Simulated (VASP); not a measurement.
A run of VASP 6.6.1:

POSCAR

```
SrTaSi5Ge
1.0
    3.8747780000      5.0478700000      0.0000000000
    3.8747780000     -5.0478700000      0.0000000000
    3.5211830000      0.0000000000     -7.6031140000
Ge Si Sr Ta
2 10 2 2
Direct
    0.3175000000      0.6825000000      0.7500000000
    0.6825000000      0.3175000000      0.2500000000
    0.3034000000      0.8930000000      0.8873000000
    0.1070000000      0.6966000000      0.6127000000
    0.6966000000      0.1070000000      0.1127000000
    0.8930000000      0.3034000000      0.3873000000
    0.0646000000      0.9354000000      0.2500000000
    0.9354000000      0.0646000000      0.7500000000
    0.6338000000      0.7566000000      0.5891000000
    0.2434000000      0.3662000000      0.9109000000
    0.3662000000      0.2434000000      0.4109000000
    0.7566000000      0.6338000000      0.0891000000
    0.3301000000      0.6699000000      0.2500000000
    0.6699000000      0.3301000000      0.7500000000
    0.0000000000      0.0000000000      0.0000000000
    0.0000000000      0.0000000000      0.5000000000
```

INCAR.step1

```
SYSTEM = SrTaSi5Ge
ALGO     = Normal         ! electronic algorithm
EDIFF    = 1E-5           ! SCF threshold, eV
ENCUT    = 550            ! plane-wave cutoff, eV
GGA      = PE             ! functional
GGA_COMPAT= .FALSE.      
ISMEAR   = -1             ! smearing method
LASPH    = .TRUE.         ! aspherical terms in the spheres
LCHARG   = .FALSE.        ! write CHGCAR
LREAL    = .FALSE.        ! projectors in reciprocal space
LWAVE    = .TRUE.         ! write WAVECAR
NBANDS   = 69             ! bands
NELM     = 120            ! most SCF steps
PREC     = Accurate       ! precision mode
SIGMA    = 0.1            ! smearing width, eV
```

The input INCAR.step2:

```
SYSTEM = SrTaSi5Ge
ALGO     = Normal         ! electronic algorithm
EDIFF    = 1E-6           ! SCF threshold, eV
ENCUT    = 550            ! plane-wave cutoff, eV
GGA_COMPAT= .FALSE.      
ISIF     = 2              ! what is computed and relaxed
ISMEAR   = -1             ! smearing method
ISTART   = 1            
LASPH    = .TRUE.         ! aspherical terms in the spheres
LCHARG   = .FALSE.        ! write CHGCAR
LMIXTAU  = .TRUE.       
LREAL    = .FALSE.        ! projectors in reciprocal space
LWAVE    = .FALSE.        ! write WAVECAR
METAGGA  = R2SCAN         ! meta-GGA
NBANDS   = 69             ! bands
NELM     = 120            ! most SCF steps
PREC     = Accurate       ! precision mode
SIGMA    = 0.1            ! smearing width, eV
```

The input KPOINTS:

```
k-points
0
G
  5 5 4
  0 0 0
```

Potentials or basis: VASP PAW PBE potentials, release 64 (Ge_d, Si, Sr_sv, Ta_pv).

Run with:

```bash
$ cat potpaw_PBE.64/Ge_d/POTCAR potpaw_PBE.64/Si/POTCAR potpaw_PBE.64/Sr_sv/POTCAR potpaw_PBE.64/Ta_pv/POTCAR > POTCAR
$ cp INCAR.step1 INCAR
$ mpirun -np 1 vasp_std > vasp.out
$ cp INCAR.step2 INCAR
$ mpirun -np 1 vasp_std > vasp.out
```

Hardware: 1 thread of Oxide Virtual Turin-like Processor (shared host).

Question: Estimate the wall time of this run.

Answer: It took 54 min on 1 thread of Oxide Virtual Turin-like Processor, with other jobs on the host, peak memory 0.83 GiB. Counts: k points 33.
